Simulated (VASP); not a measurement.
## Ca: single point with LDA

Crystal: Ca.

```xyz
1
Lattice="0.0000 2.6702 2.6702 2.6702 0.0000 2.6702 2.6702 2.6702 0.0000" Properties=species:S:1:pos:R:3 pbc="T T T"
Ca    0.0000    0.0000    0.0000
```

```
Program                : VASP 6.6.1
Task                   : single point
Functional             : LDA
Potentials or basis    : VASP PAW LDA potentials, release 64 (Ca_sv)
Cutoff                 : 500 eV
k mesh                 : 13 × 13 × 13
Occupations            : fermi-dirac, width 0.05 eV
Spin                   : no spin polarisation
Dipole correction      : no
Further INCAR settings : ALGO = Normal; EDIFF = 1e-06; NBANDS = 11
```

* Pressure: 0.0 GPa
* Band gap on the k mesh: zero (bands 5 and 6 overlap by 0.07 eV)

Levels at points of the mesh, in eV from the Fermi level:
| k point | band 2 | band 3 | band 4 | band 5 | band 6 | band 7 | band 8 | band 9 |
| --- | --- | --- | --- | --- | --- | --- | --- | --- |
| (0.00, 0.00, 0.00) | -22.53 | -22.53 | -22.53 | -4.21 | 2.33 | 2.33 | 2.33 | 3.54 |

Wall time 29 s on 1 thread of Intel Xeon 8481C, with other jobs on the host, peak memory 0.16 GiB.
